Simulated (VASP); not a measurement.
Si:

```
Si
1.0
     1.78152   -4.75362    0.00000
     1.78152    4.75362    0.00000
     0.00000    0.00000    3.55668
Si
4
Direct
  0.13294 0.86706 0.00002
  0.63294 0.36706 0.49998
  0.86706 0.13294 0.99998
  0.36706 0.63294 0.50002
```

| Quantity | Value |
| --- | --- |
| Program | VASP 6.6.1 |
| Task | relaxation of cell and atoms |
| Functional | PBEsol |
| Potentials or basis | VASP PAW PBE potentials, release 64 (Si) |
| Cutoff | 500 eV |
| k mesh | 12 × 12 × 12 |
| Occupations | gaussian, width 0.1 eV |
| Spin | no spin polarisation |

At the start: pressure 0.8 GPa; volume 15.06 Å³/atom.

How do energy, volume and symmetry change on relaxing?

Over 13 steps the energy falls by 12.3 meV/atom and the volume is 15.41 Å³/atom (+2.4 %); space group I4/mmm (No. 139, to 0.1 Å) before and after.

Step by step:
```tsv
step	energy change (eV)	largest force (eV/Å)	pressure (GPa)	volume (Å³)
1	0.0000	0.2522	0.77	60.24
2	-0.0151	0.1924	-0.10	60.87
3	-0.0306	0.0707	-1.97	62.43
4	-0.0393	0.0488	-1.50	62.25
5	-0.0484	0.0185	-0.41	61.90
6	-0.0485	0.0314	-0.23	61.85
7	-0.0485	0.0285	-0.27	61.86
8	-0.0487	0.0193	-0.18	61.78
9	-0.0489	0.0024	-0.02	61.64
10	-0.0489	0.0007	-0.01	61.63
11	-0.0490	0.0002	0.00	61.63
12	-0.0490	0.0009	0.02	61.64
13	-0.0490	0.0006	-0.01	61.66
```

Final structure:
```yaml
crystal:
  lattice:
    - [1.76561, -4.94618, 0.00000]
    - [1.76561, 4.94618, 0.00000]
    - [0.00000, 0.00000, 3.53019]
  atoms:
    - { symbol: Si, position: [0.12653, 0.87347, 0.00000] }
    - { symbol: Si, position: [0.62653, 0.37347, 0.50000] }
    - { symbol: Si, position: [0.87347, 0.12653, 0.00000] }
    - { symbol: Si, position: [0.37347, 0.62653, 0.50000] }
```

Caveat: the PAW data sets were made with another functional, which shifts forces and pressure a little.

The PBEsol cell relaxation behind this (4 atoms in its input) took 28 min on one MPI rank of virtual AMD Turin. Command: `mpirun -np 1 vasp_std > vasp.out`. The host was shared, so the time is rough.
